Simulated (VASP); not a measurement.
Set up this calculation in VASP 6.6.1, as the native input.

- Task: single point
- Functional: r2SCAN
- Potentials or basis: VASP PAW PBE potentials, release 64 (Al, Cl)
- Cutoff: 550 eV
- k mesh: 5 × 5 × 5
- Occupations: gaussian, width 0.1578 eV
- Spin: no spin polarisation
- Dipole correction: no
- Further INCAR settings: ALGO = Normal; EDIFF = 1e-06; NBANDS = 12

AlCl:

```
CELL_PARAMETERS angstrom
3.65853 0.00000 0.00000
0.00000 3.65853 0.00000
0.00000 0.00000 3.65853
ATOMIC_POSITIONS crystal
Al 0.00000 0.00000 0.00000
Cl 0.50000 0.50000 0.50000
```

The input as run:

POSCAR

```
AlCl
1.0
    3.6585299502      0.0000000000      0.0000000000
    0.0000000000      3.6585299502      0.0000000000
    0.0000000000      0.0000000000      3.6585299502
Al Cl
1 1
Direct
    0.0000000000      0.0000000000      0.0000000000
    0.5000000000      0.5000000000      0.5000000000
```

INCAR.step1

```
PREC     = Accurate       # precision mode
ENCUT    = 550            # plane-wave cutoff, eV
ISMEAR   = 0              # smearing method
SIGMA    = 0.1578         # smearing width, eV
LREAL    = F              # projectors in reciprocal space
LASPH    = T              # aspherical terms in the spheres
NELM     = 120            # most SCF steps
NBANDS   = 12             # bands
GGA      = PE             # functional
ALGO     = Normal         # electronic algorithm
EDIFF    = 1E-5           # SCF threshold, eV
LWAVE    = T              # write WAVECAR
LCHARG   = F              # write CHGCAR
GGA_COMPAT= F
```

INCAR.step2

```
PREC     = Accurate       # precision mode
ENCUT    = 550            # plane-wave cutoff, eV
EDIFF    = 1E-6           # SCF threshold, eV
ISMEAR   = 0              # smearing method
SIGMA    = 0.1578         # smearing width, eV
LREAL    = F              # projectors in reciprocal space
LASPH    = T              # aspherical terms in the spheres
NELM     = 120            # most SCF steps
ALGO     = Normal         # electronic algorithm
ISIF     = 2              # what is computed and relaxed
LWAVE    = F              # write WAVECAR
LCHARG   = F              # write CHGCAR
METAGGA  = R2SCAN         # meta-GGA
LMIXTAU  = T            
NBANDS   = 12             # bands
ISTART   = 1            
GGA_COMPAT= F
```

KPOINTS

```
regular mesh
0
Gamma
  5 5 5
```

Potentials or basis: VASP PAW PBE potentials, release 64 (Al, Cl).

Command:

```console
$ cat potpaw_PBE.64/Al/POTCAR potpaw_PBE.64/Cl/POTCAR > POTCAR
$ cp INCAR.step1 INCAR
$ mpirun -np 1 vasp_std > vasp.out
$ cp INCAR.step2 INCAR
$ mpirun -np 1 vasp_std > vasp.out
```

Results of the run:

| Quantity | Value |
| --- | --- |
| Pressure | 0.0 GPa |
| Band gap on the k mesh | 1.95 eV (least direct gap 2.18 eV) |

Caveat: the PAW data sets were made with another functional, which shifts forces and pressure a little; an odd mesh through Γ misses points on the zone boundary, where band edges can lie.

Run time: 26 s on 1 thread of Intel(R) Xeon(R) Processor (Emerald Rapids), with other jobs on the host, peak memory 0.16 GiB.
